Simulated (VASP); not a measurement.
Crystal: AlP.

```
CELL_PARAMETERS angstrom
0.00000 2.75249 2.75249
2.75249 0.00000 2.75249
2.75249 2.75249 0.00000
ATOMIC_POSITIONS crystal
P 0.75000 0.75000 0.75000
Al 0.00000 0.00000 0.00000
```

* Program: VASP 6.6.1
* Task: relaxation of cell and atoms
* Functional: SCAN
* Potentials or basis: VASP PAW PBE potentials, release 64 (P, Al)
* Cutoff: 380 eV
* k mesh: 6 × 6 × 6
* Occupations: gaussian, width 0.03 eV
* Spin: no spin polarisation

At the start: pressure -1.9 GPa; volume 20.85 Å³/atom.

Task: Where does the relaxation end?

Result: Over 4 steps the energy falls by 2.6 meV/atom and the volume is 20.40 Å³/atom (-2.2 %); space group F-43m (No. 216, to 0.1 Å) before and after.

Step by step:
```csv
step,energy change (eV),largest force (eV/Å),pressure (GPa),volume (Å³)
1,0.0000,0.0000,-1.89,41.71
2,-0.0030,0.0000,1.37,40.24
3,-0.0054,0.0000,0.03,40.81
4,-0.0053,0.0000,0.03,40.81
```

Final structure:
```
P Al
1.0
     0.00000    2.73260    2.73260
     2.73260    0.00000    2.73260
     2.73260    2.73260    0.00000
P Al
1 1
Direct
  0.75000 0.75000 0.75000
  0.00000 0.00000 0.00000
```

Where two steps share one volume, the run began anew on that cell with a basis built for it.

Caveat: the PAW data sets were made with another functional, which shifts forces and pressure a little.

Time and hardware: the SCAN cell relaxation behind this (2 atoms in its input) took 4.3 min of wall time on one MPI rank of AMD EPYC 7R43 (Zen 3). Command: `mpirun -np 1 vasp_std > vasp.out`. The host was shared with other jobs, which can slow a run.
